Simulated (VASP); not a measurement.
HfMo2As4, 7 atoms in the cell. Symmetry: P4/mmm, No. 123, tetragonal system. Conventional cell: a = 6.850 Å, b = 6.850 Å, c = 4.972 Å, α = 90.00°, β = 90.00°, γ = 90.00°. Within 3.3 Å of Hf (site symmetry 4/mmm) lie 2 Mo at 2.49 Å. Within 3.2 Å of Mo (site symmetry 4/mmm) lie 4 As at 2.40 Å. Within 3.2 Å of Mo (site symmetry 4/mmm) lie 4 As at 2.45 Å and 2 Hf at 2.49 Å. As (site symmetry m2m) has 2 Mo at 2.40 to 2.45 Å within 3.2 Å. The cell was generated, and may not be a known phase.

| Quantity | Value |
| --- | --- |
| Program | VASP 6.6.1 |
| Task | single point |
| Functional | PBE |
| Potentials or basis | VASP PAW PBE potentials, release 64 (Hf_pv, Mo_sv, As) |
| Cutoff | 500 eV |
| k mesh | 3 × 3 × 3 |
| Occupations | gaussian, width 0.2 eV |
| Spin | no spin polarisation |
| Dipole correction | no |
| Further INCAR settings | ALGO = Normal; EDIFF = 1e-06; NBANDS = 38 |

Potentials or basis: VASP PAW PBE potentials, release 64 (Hf_pv, Mo_sv, As).

Launch:

```console
$ cat potpaw_PBE.64/Hf_pv/POTCAR potpaw_PBE.64/Mo_sv/POTCAR potpaw_PBE.64/As/POTCAR > POTCAR
$ mpirun -np 1 vasp_std > vasp.out
```

Hardware: 1 thread of Intel Xeon 8481C, with other jobs on the host.

Question: How long does it take, and how much memory?

Answer: It took 70 s on 1 thread of Intel Xeon 8481C, on a shared host, peak memory 0.31 GiB. Counts: scf iterations 18, k points 6.
